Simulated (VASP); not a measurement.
# CaO (Fm-3m) in VASP: a series of runs

The runs below take CaO through elastic constants, with PBEsol.

Program: VASP 6.6.1. These are calculated values, not measurements. Logs are shortened: lines on timing, memory, paths and dates and some standing lists are left out, and cuts for length are marked.

## 1. The cell of the first run

It takes space group Fm-3m (No. 225, cubic). The conventional cell has a = 4.741 Å, b = 4.741 Å, c = 4.741 Å, α = 90.00°, β = 90.00°, γ = 90.00°. Ca (site symmetry m-3m) has 6 O at 2.37 Å within 3.1 Å. Within 3.1 Å of O (site symmetry m-3m) lie 6 Ca at 2.37 Å.

## 2. Elastic constants, PBEsol

Contents of INCAR:

```
SYSTEM = CaO
PREC = Accurate
ENCUT = 600
EDIFF = 1E-8
ISMEAR = 0
SIGMA = 0.01
LREAL = .False.
LASPH = .True.
NELM = 80
ALGO = Normal
ISIF = 3
LWAVE = .False.
LCHARG = .False.
GGA = PS
NBANDS = 15
IBRION = 6
NFREE = 2
POTIM = 0.015
NSW = 1
```

Contents of KPOINTS:

```
regular mesh
0
Gamma
  10 10 10
  0 0 0
```

Contents of POSCAR:

```
CaO
1.0
    0.0000000000      2.3703312230      2.3703312230
    2.3703312230      0.0000000000      2.3703312230
    2.3703312230      2.3703312230      0.0000000000
Ca O
1 1
Direct
    0.0000000000      0.0000000000      0.0000000000
    0.5000000000      0.5000000000      0.5000000000
```

Potentials or basis: VASP PAW PBE potentials, release 64 (Ca_sv, O).

The run is started by

```
$ cat potpaw_PBE.64/Ca_sv/POTCAR potpaw_PBE.64/O/POTCAR > POTCAR
$ mpirun -np 1 vasp_std > vasp.out
```

OUTCAR:

```text
SYSTEM = CaO
   PREC = Accurate
   ENCUT = 600
   EDIFF = 1E-8
   ISMEAR = 0
   LREAL = .False.
   LASPH = .True.
   NELM = 80
   ISIF = 3
   GGA = PS
   IBRION = 6
   NFREE = 2
   POTIM = 0.015
   NSW = 1

 ion  position               nearest neighbor table
   1  0.000  0.000  0.000-   2 2.37   2 2.37   2 2.37   2 2.37   2 2.37   2 2.37
   2  0.500  0.500  0.500-   1 2.37   1 2.37   1 2.37   1 2.37   1 2.37   1 2.37

  LATTYP: Found a face centered cubic cell.
 ALAT       =     4.7406624460

  Lattice vectors:

 A1 = (   0.0000000000,   2.3703312230,   2.3703312230)
 A2 = (   2.3703312230,   0.0000000000,   2.3703312230)
 A3 = (   2.3703312230,   2.3703312230,   0.0000000000)

Analysis of symmetry for initial positions (statically):
=====================================================================
 Subroutine PRICEL returns:
 Original cell was already a primitive cell.

 Routine SETGRP: Setting up the symmetry group for a
 face centered cubic supercell.

 Subroutine GETGRP returns: Found 48 space group operations
 (whereof 48 operations were pure point group operations)
 out of a pool of 48 trial point group operations.

The static configuration has the point symmetry O_h .

Analysis of symmetry for dynamics (positions and initial velocities):
=====================================================================
 Subroutine PRICEL returns:
 Original cell was already a primitive cell.

 Routine SETGRP: Setting up the symmetry group for a
 face centered cubic supercell.

 Subroutine GETGRP returns: Found 48 space group operations
 (whereof 48 operations were pure point group operations)
 out of a pool of 48 trial point group operations.

The dynamic configuration has the point symmetry O_h .

 Subroutine INISYM returns: Found 48 space group operations
[... 764 lines left out ...]
      4     -15.8013      2.00000
      5     -12.4858      2.00000
      6       0.6949      2.00000
      7       1.8587      2.00000
      8       1.9673      2.00000
      9       6.6606      0.00000
     10      10.3337      0.00000
     11      11.4677      0.00000
     12      11.5837      0.00000
     13      11.7239      0.00000
     14      13.5769      0.00000
     15      18.4513      0.00000

 [... further k-points ...]

------------------------ aborting loop because EDIFF is reached ----------------------------------------

  FORCE on cell =-STRESS in cart. coord.  units (eV):
  Direction    XX          YY          ZZ          XY          YZ          ZX
  --------------------------------------------------------------------------------------
  -------------------------------------------------------------------------------------
  Total        0.4420209      0.4349739      0.4349739      0.0000000      0.0000000      0.0000000
  in kB       26.5886507     26.1647533     26.1647533      0.0000000      0.0000000      0.0000000
  external PRESSURE =      26.3060524 kB  Pullay stress =       0.0000000 kB
[... 17 lines left out ...]
  FREE ENERGIE OF THE ION-ELECTRON SYSTEM (eV)
  ---------------------------------------------------
  free  energy   TOTEN  =       -13.4077016543 eV

  energy  without entropy=      -13.4077016543  energy(sigma->0) =      -13.40770165

 INTERNAL STRAIN TENSORS FROM STRAINED CELLS
 ============================================

 INTERNAL STRAIN TENSOR FOR ION    1 for displacements in x,y,z  (eV/Angst):
          X           Y           Z          XY          YZ          ZX
  --------------------------------------------------------------------------------
  x     0.00000     0.00000     0.00000     0.00000     0.00000     0.00000
  y     0.00000    -0.00000    -0.00000    -0.00000    -0.00000     0.00000
  z     0.00000    -0.00000    -0.00000     0.00000    -0.00000     0.00000

 INTERNAL STRAIN TENSORS FROM DISPLACED ATOMS
 ============================================

 INTERNAL STRAIN TENSOR FOR ION    1 for displacements in x,y,z  (eV/Angst):
          X           Y           Z          XY          YZ          ZX
  --------------------------------------------------------------------------------
  x     0.00000     0.00000     0.00000     0.00000     0.00000     0.00000
  y     0.00000     0.00000     0.00000     0.00000     0.00000     0.00000
  z     0.00000     0.00000     0.00000     0.00000     0.00000     0.00000

 INTERNAL STRAIN TENSOR FOR ION    2 for displacements in x,y,z  (eV/Angst):
          X           Y           Z          XY          YZ          ZX
  --------------------------------------------------------------------------------
  x     0.00000     0.00000     0.00000     0.00000     0.00000     0.00000
  y     0.00000     0.00000     0.00000     0.00000     0.00000     0.00000
  z     0.00000     0.00000     0.00000     0.00000     0.00000     0.00000

 Eigenvectors and eigenvalues of the dynamical matrix
 ----------------------------------------------------

   1 f  =    8.747981 THz    54.965186 2PiTHz  291.801240 cm-1    36.178727 meV
             X         Y         Z           dx          dy          dz
      0.000000  0.000000  0.000000     0.000000    0.534481   -0.000000
      2.370331  2.370331  2.370331    -0.000000   -0.845180   -0.000000
[... 21 lines left out ...]
   6 f/i=    0.003419 THz     0.021484 2PiTHz    0.114054 cm-1     0.014141 meV
             X         Y         Z           dx          dy          dz
      0.000000  0.000000  0.000000    -0.842327    0.066067   -0.021215
      2.370331  2.370331  2.370331    -0.532677    0.041780   -0.013416

--------------------------------------------------------------------------------------------------------

 ELASTIC MODULI CONTR FROM IONIC RELAXATION (kBar)
 Direction    XX          YY          ZZ          XY          YZ          ZX
 --------------------------------------------------------------------------------
 XX           0.0000      0.0000      0.0000      0.0000      0.0000      0.0000
 YY           0.0000      0.0000      0.0000      0.0000      0.0000      0.0000
 ZZ           0.0000      0.0000      0.0000      0.0000      0.0000      0.0000
 XY           0.0000      0.0000      0.0000      0.0000      0.0000      0.0000
 YZ           0.0000      0.0000      0.0000      0.0000      0.0000      0.0000
 ZX           0.0000      0.0000      0.0000      0.0000      0.0000      0.0000
 --------------------------------------------------------------------------------

 TOTAL ELASTIC MODULI (kBar)
 Direction    XX          YY          ZZ          XY          YZ          ZX
 --------------------------------------------------------------------------------
 XX        2532.5081    597.3066    597.3066     -0.0000     -0.0000      0.0000
 YY         597.3066   2532.5081    597.3066      0.0000      0.0000     -0.0000
 ZZ         597.3066    597.3066   2532.5081      0.0000     -0.0000     -0.0000
 XY          -0.0000      0.0000      0.0000    768.8599      0.0000     -0.0000
 YZ          -0.0000      0.0000     -0.0000      0.0000    768.8599      0.0000
 ZX           0.0000     -0.0000     -0.0000     -0.0000      0.0000    768.8599
 --------------------------------------------------------------------------------
```

stdout:

```text
POSCAR found type information on POSCAR CaO
 POSCAR found :  2 types and       2 ions
 scaLAPACK will be used
 -----------------------------------------------------------------------------
|                                                                             |
|                                                                             |
|     You enforced a specific xc type in the INCAR file but a different       |
|     I HOPE YOU KNOW WHAT YOU ARE DOING!                                     |
[... 32 lines left out ...]
 Finite differences progress:
 bond charge predicted
 Finite differences progress:
 bond charge predicted
 Finite differences progress:
 bond charge predicted
 Finite differences progress:
 bond charge predicted
 Finite differences progress:
 bond charge predicted
 Finite differences progress:
 bond charge predicted
 Finite differences progress:
```

Wall time 8.7 min (1 thread of Oxide Virtual Turin-like, shared host); peak memory 0.32 GiB.

Results:

```
Elastic constants C11, C12, C44                         : 256, 62, 77 GPa
Voigt bulk modulus                                      : 127 GPa
Highest phonon frequency at Γ, LO-TO splitting left out : 292 cm⁻¹
```

Phonon frequencies in cm⁻¹ (negative: imaginary):
```
              q point        frequencies
(0.000, 0.000, 0.000)  0 0 0 292 292 292
```

Elastic tensor in Voigt notation (GPa, in the Cartesian axes of the cell as first typed):
```
256  62  62   0   0   0
 62 256  62   0   0   0
 62  62 256   0   0   0
  0   0   0  77   0   0
  0   0   0   0  77   0
  0   0   0   0   0  77
```

Clamped-ion elastic tensor (GPa):
```
256  62  62   0   0   0
 62 256  62   0   0   0
 62  62 256   0   0   0
  0   0   0  77   0   0
  0   0   0   0  77   0
  0   0   0   0   0  77
```

On the elastic constants: the cell is under a pressure of 2.6 GPa, the mean of the first three numbers on OUTCAR's first "in kB" line. That line isn't among those quoted here. With IBRION = 6, VASP's tables follow a convention in which the nine constants of the upper-left block (C11, C12, …, C33) lack the cell's pressure, while stability, moduli and sound speeds follow from the slopes of stress against strain, which include it. So 2.6 GPa was added to those nine, and the others, such as C44, are unchanged. That makes C11 256 GPa in place of 253, and the Voigt bulk modulus 127 GPa in place of 124. The table in the OUTCAR excerpt is as VASP printed it.

Caveat: the cell is under stress, which shifts elastic constants; the PAW data sets were made with another functional, which shifts forces and pressure a little.

## 3. Elastic constants, PBEsol

This run uses another cell than the first one, of 13.43 Å³/atom.

Contents of INCAR:

```
PREC = Accurate
ENCUT = 600
EDIFF = 1E-8
ISMEAR = 0
SIGMA = 0.01
LREAL = F
LASPH = T
NELM = 80
ALGO = Normal
ISIF = 3
LWAVE = F
LCHARG = F
GGA = PS
IBRION = 6
NFREE = 2
POTIM = 0.015
NSW = 1
```

Contents of KPOINTS:

```
Automatic mesh
0
Gamma
  10 10 10
```

Contents of POSCAR:

```
CaO
1.0
    0.0000000000      2.3770781050      2.3770781050
    2.3770781050      0.0000000000      2.3770781050
    2.3770781050      2.3770781050      0.0000000000
Ca O
1 1
Direct
    0.0000000000      0.0000000000      0.0000000000
    0.5000000000      0.5000000000      0.5000000000
```

Potentials or basis: VASP PAW PBE potentials, release 64 (Ca_sv, O).

The run is started by

```
$ cat potpaw_PBE.64/Ca_sv/POTCAR potpaw_PBE.64/O/POTCAR > POTCAR
$ mpirun -np 1 vasp_std > vasp.out
```

It took 8.9 min on 1 thread of Oxide Virtual Turin-like, shared host; peak memory 0.3 GiB.

It converged, with:

- Elastic constants C11, C12, C44: 245, 61, 77 GPa
- Voigt bulk modulus: 122 GPa
- Highest phonon frequency at Γ, LO-TO splitting left out: 286 cm⁻¹

Phonon frequencies in cm⁻¹ (negative: imaginary):
```csv
q point,frequencies
"(0.000, 0.000, 0.000)",0 0 0 286 286 286
```

Elastic tensor in Voigt notation (GPa, in the Cartesian axes of the cell as first typed):
```
245  61  61   0   0   0
 61 245  61   0   0   0
 61  61 245   0   0   0
  0   0   0  77   0   0
  0   0   0   0  77   0
  0   0   0   0   0  77
```

Clamped-ion elastic tensor (GPa):
```
245  61  61   0   0   0
 61 245  61   0   0   0
 61  61 245   0   0   0
  0   0   0  77   0   0
  0   0   0   0  77   0
  0   0   0   0   0  77
```

On the elastic constants: here the cell is under a pressure of 1.6 GPa, so 1.6 GPa was added to the nine constants of the upper-left block (C11, C12, …, C33). That makes C11 245 GPa in place of 244, and the Voigt bulk modulus 122 GPa in place of 121.

Caveat: the cell is under stress, which shifts elastic constants; the PAW data sets were made with another functional, which shifts forces and pressure a little.

## 4. Elastic constants, PBEsol

This run uses another cell than the first one, of 13.54 Å³/atom.

INCAR, as its differences from that of step 3:

```diff
@@ -7,3 +7,3 @@
 LASPH = T
-NELM = 80
+NELM = 60
 ALGO = Normal
@@ -13,2 +13,3 @@
 GGA = PS
+NBANDS = 15
 IBRION = 6
```

KPOINTS is that of step 3.

Contents of POSCAR:

```
CaO
1.0
    0.0000000000      2.3835738961      2.3835738961
    2.3835738961      0.0000000000      2.3835738961
    2.3835738961      2.3835738961      0.0000000000
Ca O
1 1
Direct
    0.0000000000      0.0000000000      0.0000000000
    0.5000000000      0.5000000000      0.5000000000
```

The run is started by

```
$ cat potpaw_PBE.64/Ca_sv/POTCAR potpaw_PBE.64/O/POTCAR > POTCAR
$ mpirun -np 1 vasp_std > vasp.out
```

It took 9 min on 1 thread of Oxide Virtual Turin-like, shared host; peak memory 0.33 GiB.

Results (log left out):

```
Elastic constants C11, C12, C44                         : 236, 59, 77 GPa
Voigt bulk modulus                                      : 118 GPa
Highest phonon frequency at Γ, LO-TO splitting left out : 280 cm⁻¹
```

Phonon frequencies in cm⁻¹ (negative: imaginary):
| q point | frequencies |
| --- | --- |
| (0.000, 0.000, 0.000) | 0 0 0 280 280 280 |

Elastic tensor in Voigt notation (GPa, in the Cartesian axes of the cell as first typed):
```
236  59  59   0   0   0
 59 236  59   0   0   0
 59  59 236   0   0   0
  0   0   0  77   0   0
  0   0   0   0  77   0
  0   0   0   0   0  77
```

Clamped-ion elastic tensor (GPa):
```
236  59  59   0   0   0
 59 236  59   0   0   0
 59  59 236   0   0   0
  0   0   0  77   0   0
  0   0   0   0  77   0
  0   0   0   0   0  77
```

On the elastic constants: here the cell is under a pressure of 0.57 GPa, so 0.57 GPa was added to the nine constants of the upper-left block (C11, C12, …, C33). That makes C11 236 GPa in place of 235, and the Voigt bulk modulus 118 GPa in place of 117.

Caveat: the PAW data sets were made with another functional, which shifts forces and pressure a little.
